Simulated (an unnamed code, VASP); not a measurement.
One calculation of NbP, two programs

```
Nb P
1.0
    -1.68571    1.68571    5.78878
     1.68571   -1.68571    5.78878
     1.68571    1.68571   -5.78878
Nb P
2 2
Cartesian
  0.0000 0.0000 8.6811
  1.6857 0.0000 5.7867
  0.0000 0.0000 3.8531
  1.6857 0.0000 0.9587
```

Alike in both runs: task single point; functional r2SCAN; k mesh 8 × 8 × 8; occupations fermi-dirac, width 0.02 eV; no spin polarisation.

```csv
,VASP,unnamed code
version,VASP 6.6.1,unnamed code
potentials or method,"VASP PAW PBE potentials, release 64 (Nb_sv, P)","plane waves, PAW"
plane-wave cutoff (eV),520,500
valence electrons in the cell,36,36
```

|  | VASP | unnamed code | unnamed code less VASP |
| --- | --- | --- | --- |
| pressure (GPa) | -5.8 | -5.4 | +0.37 |
| traceless stress, the component that is largest in VASP (GPa) | 0.61 | 0.57 | -0.041 |

VASP's potentials were made for PBE, not for r2SCAN. With one functional, cell and mesh, what is left measures potentials, basis and numerics.

Time and hardware:

|  | VASP | unnamed code |
| --- | --- | --- |
| wall time | not given | 4.5 s |
| run on | 1 core | 2 threads |
| processor | Intel Xeon 6975P-C (Granite Rapids) | Intel Xeon 6975P-C (Granite Rapids) |
| launch command | `mpirun -np 1 vasp_std > vasp.out` | `dft run input.yaml --threads 2 --pin off --max-ram 3686MiB --backend cpu --events-out ev --progress --plain --runs-dir out` |

Each run was timed once on a shared host, so it is rough. A time includes anything else that the run computed. The unnamed code was a development build. These times show the scale of the cost.
